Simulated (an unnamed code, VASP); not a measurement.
## SiNi in VASP and in the unnamed code

```
Si Ni
1.0
     3.25831    0.00000    0.00000
     0.00000    4.70939    0.00000
     0.00000    0.00000   25.69349
Si Ni
8 8
Direct
  0.50000 0.15682 0.29190
  0.00000 0.84318 0.35136
  0.50000 0.15682 0.41082
  0.00000 0.84318 0.47027
  0.50000 0.15682 0.52973
  0.00000 0.84318 0.58918
  0.50000 0.15682 0.64864
  0.00000 0.84318 0.70810
  0.50000 0.65769 0.29190
  0.00000 0.34231 0.35136
  0.50000 0.65769 0.41082
  0.00000 0.34231 0.47027
  0.50000 0.65769 0.52973
  0.00000 0.34231 0.58918
  0.50000 0.65769 0.64864
  0.00000 0.34231 0.70810
```

Alike in both runs: task single point; functional PBE; k mesh 11 × 8 × 1; occupations gaussian, width 0.1 eV; no spin polarisation.

```csv
,VASP,unnamed code
version,VASP 6.6.1,unnamed code
potentials or method,"VASP PAW PBE potentials, release 64 (Si, Ni)","scalar-relativistic, plane waves, PAW"
plane-wave cutoff (eV),520,420
valence electrons in the cell,112,176
```

|  | VASP | unnamed code | unnamed code less VASP |
| --- | --- | --- | --- |
| gap on the k mesh at the Fermi level (eV) | none | none | - |
| rms of the force components (eV/Å) | 0.299 | 0.304 | +0.0049 |
| work function, face that differs most (eV) | 4.76 | 4.76 | +0.005 |

A gap of «none» marks a metal or a gap that the smearing closes. VASP's potentials hold 112 valence electrons a cell and the unnamed code's 176, so a difference there can come from the potentials and not from the codes. The unnamed code's warnings: xc potential rough in thin density.

Run times:

|  | VASP | unnamed code |
| --- | --- | --- |
| wall time | not given | 114 s |
| run on | 1 core | 2 threads |
| processor | virtual AMD Turin | Arm Neoverse V2 |
| launch command | `mpirun -np 1 vasp_std > vasp.out` | `dft run input.yaml --threads 2 --pin off --max-ram 5120MiB --backend cpu --events-out ev --progress --plain --runs-dir out` |

Each run was timed once on a host shared with other jobs, which can slow it. A time includes anything else that the run computed. The unnamed code was a development build. These times show the scale of the cost.
